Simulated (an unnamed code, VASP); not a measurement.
## Two plane-wave programs on SiGe2

```xyz
6
Lattice="4.0089 0.0000 0.0000 -2.0044 3.4718 0.0000 0.0000 0.0000 9.7470" Properties=species:S:1:pos:R:3 pbc="T T T"
Si    0.0000    0.0000    1.1794
Si    0.0000    0.0000    8.5676
Ge    2.0044    1.1573    1.9669
Ge    2.0044    1.1573    4.4541
Ge    0.0000    2.3145    7.7801
Ge    0.0000    2.3145    5.2928
```

Alike in both runs: functional PBE; k mesh 5 × 5 × 2; occupations gaussian, width 0.2 eV; no spin polarisation.

The unnamed code relaxed the structure, and its values are those at the end. VASP's run is a single point on that final structure, the one shown.

|  | VASP | unnamed code |
| --- | --- | --- |
| version | VASP 6.6.1 | unnamed code |
| potentials or method | VASP PAW PBE potentials, release 64 (Si, Ge_d) | scalar-relativistic, plane waves, PAW |
| plane-wave cutoff (eV) | 520 | 420 |
| valence electrons in the cell | 64 | 64 |

|  | VASP | unnamed code | unnamed code less VASP |
| --- | --- | --- | --- |
| gap on the k mesh at the Fermi level (eV) | 0.40 | 0.40 | -0.004 |
| least direct gap on the mesh (eV) | 0.52 | 0.52 | -0.005 |
| pressure (GPa) | -0.2 | -0.1 | +0.06 |
| rms of the force components (eV/Å) | 0.020 | 0.020 | -0.0004 |

The functional is the same, so the differences come from potentials, cutoffs and numerics.

Cost of the runs:

|  | unnamed code | VASP |
| --- | --- | --- |
| wall time | 32 s | not given |
| run on | 1 thread | 1 core |
| processor | Intel Xeon at 2.5 GHz (Skylake/Cascade Lake) | Intel Xeon 6975P-C (Granite Rapids) |
| launch command | `dft run input.yaml --threads 1 --pin off --max-ram 2560MiB --backend cpu --events-out ev --progress --plain --runs-dir out` | `mpirun -np 1 vasp_std > vasp.out` |

Each run was timed once on a shared host, so it is rough. The unnamed code's time covers its whole relaxation, of 4 steps. The unnamed code was a development build. These times show the scale of the cost.
